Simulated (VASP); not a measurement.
A run of VASP 6.6.1 is set up as follows.

Contents of INCAR:

```
  PREC = Accurate
  ENCUT = 520
  EDIFF = 1E-6
  ISMEAR = -1
  SIGMA = 0.03
  LREAL = F
  LASPH = T
  NELM = 80
  ALGO = Normal
  ISIF = 2
  LWAVE = F
  LCHARG = F
  GGA = PE
  NBANDS = 21
```

Contents of KPOINTS:

```
regular mesh
0
Gamma
  10 10 10
```

POSCAR

```
Ru
1.0
    0.0000000000      2.6724459283      2.7269856412
    2.6724459283      0.0000000000      2.7269856412
    2.6724459283      2.6724459283      0.0000000000
Ru
2
Direct
    0.0000000000      0.0000000000      0.0000000000
    0.2500000000      0.2500000000      0.2500000000
```

Potentials or basis: VASP PAW PBE potentials, release 64 (Ru_pv).

Launch:

```sh
$ cat potpaw_PBE.64/Ru_pv/POTCAR > POTCAR
$ mpirun -np 1 vasp_std > vasp.out
```

(1) Predict the band gap on the k mesh.

(2) What does it give for the pressure?

Results:

(1) zero (band 14 reaches 8.03 eV, above the bottom of band 15 at 7.07 eV).

(2) 7.6 GPa.

Caveat: the cell differs from its parent crystal (x and y stretched by -2 %, z held).

Run time: the PBE single point behind this (2 atoms in its input) took 33 s of wall time on one MPI rank of AMD EPYC 9R45 (Zen 5). The host was shared, so the time is rough.
